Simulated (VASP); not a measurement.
Here is a VASP 6.6.1 calculation.

Contents of INCAR:

```
SYSTEM = Al3Pd
ALGO = Normal
EDIFF = 1E-6
ENCUT = 500
GGA = PE
GGA_COMPAT = .False.
ISIF = 2
ISMEAR = -5
LASPH = .True.
LCHARG = .False.
LREAL = .False.
LWAVE = .False.
NBANDS = 18
NELM = 120
PREC = Accurate
SIGMA = 0.1
```

Contents of KPOINTS:

```
k-points
0
Gamma
  12 12 12
  0 0 0
```

File POSCAR:

```
Al3Pd
1.0
    0.0000000000      3.1584652874      3.1584652874
    3.1584652874      0.0000000000      3.1584652874
    3.1584652874      3.1584652874      0.0000000000
Al Pd
3 1
Direct
    0.2500000000      0.2500000000      0.2500000000
    0.7500000000      0.7500000000      0.7500000000
    0.5000000000      0.5000000000      0.5000000000
    0.0000000000      0.0000000000      0.0000000000
```

Potentials or basis: VASP PAW PBE potentials, release 64 (Al, Pd).

Run with:

```console
$ cat potpaw_PBE.64/Al/POTCAR potpaw_PBE.64/Pd/POTCAR > POTCAR
$ mpirun -np 1 vasp_std > vasp.out
```

Problem. Predict the band gap on the k mesh.

Solution. Zero (an odd number of electrons rules out a gap without spin polarisation).

Problem. What does it give for the pressure?

Solution. 0.0 GPa.

Caveat: tetrahedron occupations give inexact forces and stress in metals.

Timing: the PBE single point behind this (4 atoms in its input) needed 54 s of wall time on one MPI rank of Intel Xeon 8481C. The host was shared with other jobs, which can slow a run.
